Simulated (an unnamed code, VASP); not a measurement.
One calculation of HgTe, two programs

Contents of POSCAR:

```
HgTe
1.0
    0.0000000000      3.2235000000      3.2235000000
    3.2235000000      0.0000000000      3.2235000000
    3.2235000000      3.2235000000      0.0000000000
Hg Te
1 1
Direct
   -0.0089553322     -0.0089553322     -0.0089553322
    0.7500000000      0.7500000000      0.7500000000
```

File INCAR.step1:

```
  PREC = Accurate
  ENCUT = 520
  ISMEAR = 0
  SIGMA = 0.15
  LREAL = False
  LASPH = True
  NELM = 100
  NBANDS = 16
  GGA = PE
  ALGO = Normal
  EDIFF = 1E-4
  LWAVE = True
  LCHARG = False
```

INCAR.step2

```
  PREC = Accurate
  ENCUT = 520
  EDIFF = 1E-6
  ISMEAR = 0
  SIGMA = 0.15
  LREAL = False
  LASPH = True
  NELM = 100
  ALGO = Normal
  ISIF = 2
  LWAVE = False
  LCHARG = False
  METAGGA = R2SCAN
  LMIXTAU = True
  NBANDS = 16
  ISTART = 1
```

The input KPOINTS:

```
regular mesh
0
Gamma
  14 14 14
```

Input for the unnamed code:

```yaml
crystal:
  lattice:
    - [0.0, 3.2235, 3.2235]
    - [3.2235, 0.0, 3.2235]
    - [3.2235, 3.2235, 0.0]
  atoms:
    - { symbol: Hg, position: [-0.0089553322, -0.0089553322, -0.0089553322] }
    - { symbol: Te, position: [0.75, 0.75, 0.75] }
basis:
  ecutwfc: 500
kpoints:
  mp_grid: { grid: [14, 14, 14] }
hamiltonian:
  xc: r2scan
scf:
  occupations: { method: gaussian, width: 0.15 }
output:
  forces: true
  stress: true
  eigenvalues: true
```

Change from the starting cell: all Hg atoms moved +0.100 Å, as atom 1 towards its neighbour atom 2 (Te) at 2.792 Å.

Alike in both runs: task single point; functional r2SCAN; k mesh 14 × 14 × 14; occupations gaussian, width 0.15 eV; no spin polarisation.

```csv
,VASP,unnamed code
version,VASP 6.6.1,unnamed code
potentials or method,"VASP PAW PBE potentials, release 64 (Hg, Te)","scalar-relativistic, plane waves, PAW"
plane-wave cutoff (eV),520,500
valence electrons in the cell,18,36
```

VASP gave:

| Item | Value |
| --- | --- |
| gap on the k mesh at the Fermi level (eV) | none |
| pressure (GPa) | 3.0 |
| traceless stress, the component that is largest in VASP (GPa) | 1.06 |
| rms of the force components (eV/Å) | 0.289 |

Q: Which values does the unnamed code return?

A: gap on the k mesh at the Fermi level (eV): none; pressure (GPa): 2.9; traceless stress, the component that is largest in VASP (GPa): 1.04; rms of the force components (eV/Å): 0.284.

VASP's potentials were made for PBE, not for r2SCAN. Atom by atom the forces differ by 0.005 eV/Å (rms over components). A gap of «none» marks a metal or a gap that the smearing closes. With one functional, cell and mesh, what is left measures potentials, basis and numerics. VASP's potentials hold 18 valence electrons a cell and the unnamed code's 36, so a difference there can come from the potentials and not from the codes.

Spin-orbit coupling is off throughout.

Time and hardware:

- unnamed code: 62 s of wall time on 1 thread of an Intel Xeon Platinum 8375C (Ice Lake), started by `dft run input.yaml --threads 1 --pin off --max-ram 2560MiB --backend cpu --events-out ev --progress --plain --runs-dir out`.

Each time is that of a single run on a shared host, so it is rough. A run may also have computed things that aren't shown. The unnamed code was a development build. These times show the scale of the cost.
